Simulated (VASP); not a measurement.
Runs of VASP 6.6.1 on GaAs. The structure is that of space group Pm-3m (No. 221), or close to it. The cells are those of the table. 

```csv
task,cell,gap on the mesh (eV),pressure (GPa)
single point,"a = 3.372 Å, 2 atoms",none,0.3
single point,"a = 3.086 Å, 2 atoms",none,(a)
relaxation of cell and atoms,"relaxed to 30 GPa from a = 3.260 Å, 2 atoms",none,30.0
relaxation of cell and atoms,"relaxed to 45 GPa from a = 3.260 Å, 2 atoms",none,45.1
relaxation of cell and atoms,"relaxed to 15 GPa from a = 3.260 Å, 2 atoms",none,14.9
relaxation of cell and atoms,"relaxed from a = 3.260 Å, 2 atoms",none,0.1
single point,"a = 3.184 Å, 2 atoms",none,15.6
single point,"a = 3.015 Å, 2 atoms",none,46.0
```

Alike in all rows: level PBE; potentials or basis VASP PAW PBE potentials, release 64 (Ga_d, As); no spin polarisation; k mesh 7 × 7 × 7; cutoff (eV) 500; smearing fermi-dirac 0.01 eV.

Task: Estimate the missing entries.

Result: (a) 30.8.

Caveats: the cell is relaxed towards a set pressure, so the enthalpy falls and the energy may rise (some runs).

A k mesh can miss the band edges, and the runs leave out spin-orbit coupling on As, Ga.

A gap of «none» marks levels without a gap at the run's occupations.

Wall-clock times with 2 atoms in the input: PBE single point (4 runs), 4.2 to 7.1 s each; PBE cell relaxation (4 runs), 12 to 52 s each. They ran on one MPI rank of Intel Xeon Platinum 8488C (Sapphire Rapids). Launch command: `mpirun -np 1 vasp_std > vasp.out`. Each time covers all that its run computed. The hosts were shared with other jobs.
